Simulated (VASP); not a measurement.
# I (P-1) in VASP: single point with PBEsol+D3(BJ)

Aim: the single point of I with PBEsol+D3(BJ).

Everything below comes from runs of VASP 6.6.1. Logs are shortened: lines on timing, memory, paths and dates and some standing lists are left out, and cuts for length are marked.

## 1. The cell of the first run

The typed cell holds 1 atom: a = 4.879 Å, b = 4.861 Å, c = 4.867 Å, α = 140.89°, β = 141.86°, γ = 55.78°.

## 2. Single point, PBEsol+D3(BJ) (the cell strained at random)

The input, POSCAR:

```
I
1.0
   -1.6338100000      1.6018210000      4.3097220000
    1.6237050000     -1.5843670000      4.2992700000
    1.6321300000      1.5826870000     -4.3031020000
I
1
Direct
    0.0032720000     -0.0208760000     -0.0127900000
```

The input, INCAR.step1:

```
ALGO = Normal ; EDIFF = 1E-7
ENCUT = 520 ; GGA = PS
ISIF = 2 ; ISMEAR = -1
IVDW = 12 ; LASPH = T
LCHARG = T ; LREAL = F
LWAVE = F ; NBANDS = 10
NELM = 100 ; PREC = Accurate
SIGMA = 0.025
```

The input, KPOINTS.step1:

```
k-points
0
Gamma
  11 11 11
```

The input, INCAR.step2:

```
ALGO = Normal ; EDIFF = 1E-7
ENCUT = 520 ; GGA = PS
ICHARG = 11 ; ISIF = 2
ISMEAR = -5 ; IVDW = 12
LASPH = T ; LCHARG = F
LORBIT = 11 ; LREAL = F
LWAVE = F ; NEDOS = 1001
NELM = 100 ; PREC = Accurate
SIGMA = 0.025
```

The input, KPOINTS.step2:

```
k-points
0
Gamma
  17 17 17
```

Potentials or basis: VASP PAW PBE potentials, release 64 (I).

Run with:

```console
$ cat potpaw_PBE.64/I/POTCAR > POTCAR
$ cp INCAR.step1 INCAR
$ cp KPOINTS.step1 KPOINTS
$ mpirun -np 1 vasp_std > vasp.out
$ cp INCAR.step2 INCAR
$ cp KPOINTS.step2 KPOINTS
$ mpirun -np 1 vasp_std > vasp.out
```

OUTCAR:

```text
EDIFF = 1E-7
   ENCUT = 520
   GGA = PS
   ICHARG = 11
   ISIF = 2
   ISMEAR = -5
   IVDW = 12
   LASPH = T
   LORBIT = 11
   LREAL = F
   NELM = 100
   PREC = Accurate
 IVDW          = 12

 ion  position               nearest neighbor table
   1  0.003  0.979  0.987-

  LATTYP: Found a triclinic cell.
 ALAT       =     4.8611067928
 B/A-ratio  =     0.6697729195
 C/A-ratio  =     0.6551008772
 COS(alpha) =     0.0010459941
 COS(beta)  =     0.3242641339
 COS(gamma) =     0.3331465805

  Lattice vectors:

 A1 = (  -1.6237050000,   1.5843670000,  -4.2992700000)
 A2 = (  -3.2558350000,   0.0016800000,   0.0038320000)
 A3 = (  -0.0016800000,   3.1845080000,   0.0066200000)

Analysis of symmetry for initial positions (statically):
=====================================================================
 Subroutine PRICEL returns:
 Original cell was already a primitive cell.

 Routine SETGRP: Setting up the symmetry group for a
 triclinic supercell.

 Subroutine GETGRP returns: Found  2 space group operations
 (whereof  1 operations were pure point group operations)
 out of a pool of  2 trial point group operations.

The static configuration has the point symmetry C_1 .
 The point group associated with its full space group is S_2 .

Analysis of symmetry for dynamics (positions and initial velocities):
=====================================================================
 Subroutine PRICEL returns:
 Original cell was already a primitive cell.

 Routine SETGRP: Setting up the symmetry group for a
 triclinic supercell.

 Subroutine GETGRP returns: Found  2 space group operations
 (whereof  1 operations were pure point group operations)
 out of a pool of  2 trial point group operations.

The dynamic configuration has the point symmetry C_1 .
 The point group associated with its full space group is S_2 .

 Subroutine INISYM returns: Found  2 space group operations
 (whereof  1 operations are pure point group operations),
 and found     1 'primitive' translations

----------------------------------------------------------------------------------------

                                     Primitive cell

  volume of cell :      44.6298

  direct lattice vectors                    reciprocal lattice vectors
    -1.633810000  1.601821000  4.309722000     0.000297875  0.313780259  0.115521804
     1.623705000 -1.584367000  4.299270000     0.307277968 -0.000080114  0.116518454
     1.632130000  1.582687000 -4.303102000     0.307302664  0.314182944 -0.000276276

  length of vectors
     4.879433302  4.861106793  4.866768260     0.334370195  0.328627915  0.439483703

  position of ions in fractional coordinates (direct lattice)
     0.003272000  0.979124000  0.987210000

  ion indices of the primitive-cell ions
   primitive index   ion index
                 1           1

----------------------------------------------------------------------------------------

 KPOINTS: k-points

Automatic generation of k-mesh.
 Grid dimensions read from file:
 generate k-points for:   17   17   17

 Generating k-lattice:

  Cartesian coordinates                     Fractional coordinates (reciprocal lattice)
     0.000017522  0.018457662  0.006795400     0.058823529 -0.000000000  0.000000000
     0.018075175 -0.000004713  0.006854027    -0.000000000  0.058823529  0.000000000
     0.018076627  0.018481350 -0.000016252    -0.000000000  0.000000000  0.058823529

  Length of vectors
     0.019668835  0.019331054  0.025851983

  Shift w.r.t. Gamma in fractional coordinates (k-lattice)
     0.000000000  0.000000000  0.000000000

 TETIRR: Found  14736 inequivalent tetrahedra from    29478

 Subroutine IBZKPT returns following result:
 ===========================================

 Found   2457 irreducible k-points:

 Following reciprocal coordinates:
            Coordinates               Weight
  0.000000  0.000000  0.000000      1.000000
  0.058824  0.000000 -0.000000      2.000000
  0.117647  0.000000 -0.000000      2.000000
  0.176471  0.000000 -0.000000      2.000000
  0.235294  0.000000 -0.000000      2.000000
  0.294118  0.000000 -0.000000      2.000000
[... 16 lines left out ...]
 -0.235294  0.058824  0.000000      2.000000
 -0.176471  0.058824 -0.000000      2.000000
 [... further k-points ...]
   k-points           NKPTS =   2457   k-points in BZ     NKDIM =   2457   number of bands    NBANDS=      7
   number of dos      NEDOS =   1001   number of ions     NIONS =      1
   total plane-waves  NPLWV =  46656
   dimension x,y,z NGX =    36 NGY =   36 NGZ =   36
   dimension x,y,z NGXF=    72 NGYF=   72 NGZF=   72
   ions per type =               1
   NGX,Y,Z   is equivalent  to a cutoff of  12.27, 12.31, 12.30 a.u.
   NGXF,Y,Z  is equivalent  to a cutoff of  24.53, 24.62, 24.59 a.u.
 SYSTEM =  unknown system
   PREC   = accura    normal or accurate (medium, high low for compatibility)
   ISTART =      0    job   : 0-new  1-cont  2-samecut
   ICHARG =     11    charge: 1-file 2-atom 10-const
   ISPIN  =      1    spin polarized calculation?
   LNONCOLLINEAR =      F non collinear calculations
   LSORBIT =      F    spin-orbit coupling
   LASPH  =      T    aspherical Exc in radial PAW
   ENCUT  =  520.0 eV  38.22 Ry    6.18 a.u.   9.07  9.04  9.05*2*pi/ulx,y,z
   NELM   =    100;   NELMIN=  2; NELMDL=  0     # of ELM steps
   EDIFF  = 0.1E-06   stopping-criterion for ELM
   LREAL  =      F    real-space projection
   EDIFFG = 0.1E-05   stopping-criterion for IOM
   NSW    =      0    number of steps for IOM
   IBRION =     -1    ionic relax: 0-MD 1-quasi-New 2-CG
   NFREE  =      0    steps in history (QN), initial steepest desc. (CG)
   ISIF   =      2    stress and relaxation
   ISYM   =      2    0-nonsym 1-usesym 2-fastsym
   POTIM  = 0.5000    time-step for ionic-motion
   TEBEG  =    0.0;   TEEND  =   0.0 temperature during run
   PSTRESS=    0.0 pullay stress
   NELECT =       7.0000    total number of electrons
   NUPDOWN=      -1.0000    fix difference up-down
   EMIN   =  10.00;   EMAX   =-10.00  energy-range for DOS
   EFERMI =   0.00;   METHOD = LEGACY
   ISMEAR =    -5;   SIGMA  =   0.03  broadening in eV -4-tet -1-fermi 0-gaus
   EFERMI_NEDOS =   21; number of points for ismear=-14 and -15
   IALGO  =     38    algorithm
   IMIX   =      4    mixing-type and parameters
     AMIX     =   0.40;   BMIX     =  1.00
     AMIX_MAG =   1.60;   BMIX_MAG =  1.00
  volume/ion in A,a.u.               =      44.63       301.18
  Fermi-wavevector in a.u.,A,eV,Ry     =   0.882875  1.668392 10.605316  0.779469
  Thomas-Fermi vector in A             =   2.003566
   LORBIT       =     11    0 simple, 1 ext, 2 COOP (PROOUT), +10 PAW based schemes
   GGA     = PS    functional components
   LHFCALC =     F    Hartree Fock is set to
   AEXX    =    0.0000 exact exchange contribution
   IVDW    =    12    specifies the selected vdW correction
   LEPSILON=     F    determine dielectric tensor
   LRPA    =     F    only Hartree local field effects (RPA)
 non-spin polarized calculation
 Fermi weights with tetrahedron method with Bloechl corrections
  energy-cutoff  :      520.00
  volume of cell :       44.63
 maximum number of plane-waves:      1226

 number of electron       7.0000000 magnetization

 Free energy of the ion-electron system (eV)
  ---------------------------------------------------
  ext. energy  EPLUGINS =         0.00000000
  ---------------------------------------------------
  free energy    TOTEN  =        -1.66085209 eV

  energy without entropy =       -1.66085209  energy(sigma->0) =       -1.66085209

 E-fermi :   2.5369     XC(G=0):  -7.9183

 val. band max:        2.5369988813   @ k =   0.1765  -0.1765   0.0588
 cond. band min:       2.3912682544   @ k =  -0.4706  -0.2353   0.3529
 fundamental gap:     -0.1457306269
 Fermi energy:         2.5368546215

 k-point     1 :       0.0000    0.0000    0.0000
  band No.  band energies     occupation
      1     -11.2667      2.00000
      2       0.1768      2.00000
      3       3.2220      0.00000
      4       3.6367      0.00000
      5       6.5767      0.00000
      6       9.8235      0.00000
      7      10.5102      0.00000

 k-point     2 :       0.0588    0.0000   -0.0000
  band No.  band energies     occupation
      1     -11.2289      2.00000
      2       0.1937      2.00000
      3       3.2507     -0.16077
      4       3.2557      0.00000
      5       6.6698      0.00000
      6       9.9375      0.00000
      7      10.8846      0.00000

 k-point     3 :       0.1176    0.0000   -0.0000
  band No.  band energies     occupation
      1     -11.1172      2.00000
      2       0.2441      2.00000
      3       2.3486      1.62912
      4       3.3376      0.00000
      5       6.9211      0.00000
      6      10.1054      0.00000
      7      11.9491      0.00000

 k-point     4 :       0.1765    0.0000   -0.0000
  band No.  band energies     occupation
      1     -10.9379      2.00000
      2       0.3230      2.00000
      3       1.2567      2.00000
      4       3.4731      0.00000
      5       7.2968      0.00000
      6      10.3021      0.00000
      7      11.4877      0.00000

 k-point     5 :       0.2353    0.0000   -0.0000
  band No.  band energies     occupation
      1     -10.7026      2.00000
      2       0.1120      2.00000
      3       0.4781      2.00000
      4       3.6451      0.00000
      5       7.7406      0.00000
      6      10.4426      0.00000
      7      10.6510      0.00000
[... 161 lines left out ...]
 k-point    22 :      -0.2941    0.0588    0.0000
  band No.  band energies     occupation
      1     -10.4046      2.00000
      2      -0.8360      2.00000
      3       0.6925      2.00000
      4       3.5237     -0.00380
      5       8.0236      0.00000
      6       9.7915      0.00000
      7      11.2672      0.00000

 k-point    23 :      -0.2353    0.0588    0.0000
  band No.  band energies     occupation
      1     -10.6754      2.00000
      2       0.1647      2.00000
      3       0.5667      2.00000
      4       3.3255     -0.14825
      5       7.6519      0.00000
      6      10.4317      0.00000
      7      10.9734      0.00000

 k-point    24 :      -0.1765    0.0588   -0.0000
  band No.  band energies     occupation
      1     -10.9095      2.00000
      2       0.4181      2.00000
      3       1.2881      2.00000
      4       3.1458     -0.12806
      5       7.2261      0.00000
      6      10.7121      0.00000
      7      11.4553      0.00000

 [... further k-points ...]

------------------------ aborting loop because EDIFF is reached ----------------------------------------

 Edisp (eV)   -0.26904

 E8    (eV) :    -0.1794

  FORCE on cell =-STRESS in cart. coord.  units (eV):
  Direction    XX          YY          ZZ          XY          YZ          ZX
  --------------------------------------------------------------------------------------
  -------------------------------------------------------------------------------------
  Total      -0.62401    -0.76333    -0.45793     0.00270    -0.00174     0.00074
  in kB     -22.40159   -27.40315   -16.43953     0.09697    -0.06239     0.02639
  external pressure =      -22.08 kB  Pullay stress =        0.00 kB

 VOLUME and BASIS-vectors are now :
 -----------------------------------------------------------------------------
  energy-cutoff  :      520.00
  volume of cell :       44.63
      direct lattice vectors                 reciprocal lattice vectors
    -1.633810000  1.601821000  4.309722000     0.000297875  0.313780259  0.115521804
     1.623705000 -1.584367000  4.299270000     0.307277968 -0.000080114  0.116518454
     1.632130000  1.582687000 -4.303102000     0.307302664  0.314182944 -0.000276276

 POSITION                                       TOTAL-FORCE (eV/Angst)
 -----------------------------------------------------------------------------------
      3.19572      0.01639     -0.02445         0.000000      0.000000      0.000000
 -----------------------------------------------------------------------------------
    total drift:                                0.000000      0.000000      0.000000

  FREE ENERGIE OF THE ION-ELECTRON SYSTEM (eV)
  ---------------------------------------------------
  free  energy   TOTEN  =        -1.9298882550 eV

  energy  without entropy=       -1.9298882550  energy(sigma->0) =       -1.92988826

 total charge

# of ion       s       p       d       tot
------------------------------------------
    1        1.548   2.591   0.028   4.167
```

It took 6.4 min on 1 thread of Intel Xeon 6975P-C (Granite Rapids), shared host; peak memory 0.9 GiB.

Results:

| Quantity | Value |
| --- | --- |
| Valence electrons inside the program's atomic spheres | I 4.17 |
| Dispersion energy per atom | -0.269 eV |

Caveat: the cell differs from its parent crystal (the cell strained at random); the PAW data sets were made with another functional, which shifts forces and pressure a little; spin-orbit coupling is left out, which moves the levels of the heavy elements; an odd number of electrons without spin polarisation forces a metal; a magnetic or distorted state may lie lower.
